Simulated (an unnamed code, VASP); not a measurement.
In in VASP and in the unnamed code

The input INCAR:

```
PREC = Accurate ; ENCUT = 520
EDIFF = 1E-6 ; ISMEAR = -1
SIGMA = 0.1 ; LREAL = False
LASPH = True ; NELM = 60
ALGO = Normal ; ISIF = 2
LWAVE = False ; LCHARG = False
GGA = B5 ; ALDAX = 1.0
AGGAX = 1.0 ; AGGAC = 1.0
ALDAC = 0.0 ; NBANDS = 26
```

The input KPOINTS:

```
Automatic mesh
0
Gamma
  8 8 10
```

The input POSCAR:

```
In
1.0
    5.5108825528      0.0000000000      0.0000000000
   -2.7554412764      4.7725642880      0.0000000000
    0.0000000000      0.0000000000      3.4479265717
In
3
Direct
    0.0000000000      0.0000000000      0.0000000000
    0.3333333333      0.6666666667      0.5000000000
    0.6666666667      0.3333333333      0.5000000000
```

Input for the unnamed code:

```yaml
crystal:
  lattice:
    - [5.5108825528, 0.0, 0.0]
    - [-2.7554412764, 4.772564288, 0.0]
    - [0.0, 0.0, 3.4479265717]
  atoms:
    - { symbol: In, position: [0.0, 0.0, 0.0] }
    - { symbol: In, position: [0.3333333333, 0.6666666667, 0.5] }
    - { symbol: In, position: [0.6666666667, 0.3333333333, 0.5] }
hamiltonian:
  xc: blyp
  pseudopotentials:
    kind: paw
    paw:
      In: "pseudopotentials/In.paw"
basis:
  ecutwfc: 420
  fft_grid_basis: typed
kpoints:
  mp_grid: { grid: [8, 8, 10], shift: [0, 0, 0] }
magnetization:
  spin_polarized: false
scf:
  occupations: { method: fermi_dirac, width: 0.1 }
  lower_state_search: "off"
output:
  stress: true
  write_density: true
  write_potential: true
  elf: true
  volumetric_format: npy
```

Alike in both runs: task single point; functional BLYP; k mesh 8 × 8 × 10; occupations fermi-dirac, width 0.1 eV; no spin polarisation.

```csv
,VASP,unnamed code
version,VASP 6.6.1,unnamed code
potentials or method,"VASP PAW PBE potentials, release 64 (In_d)","plane waves (420 eV) with PAW, scalar-relativistic"
plane-wave cutoff (eV),520,420
valence electrons in the cell,39,39
```

|  | VASP | unnamed code | unnamed code less VASP |
| --- | --- | --- | --- |
| pressure (GPa) | 1.1 | 1.2 | +0.03 |
| traceless stress, the component that is largest in VASP (GPa) | -0.21 | -0.22 | -0.006 |

VASP's potentials were made for PBE, not for BLYP.

How long it took:

- unnamed code: 4.2 s of wall time on 2 threads of an Arm Neoverse V2.

Each run was timed once on a host shared with other jobs, which can slow it. A run may also have computed things that aren't shown. The unnamed code was a development build. These times show the scale of the cost.
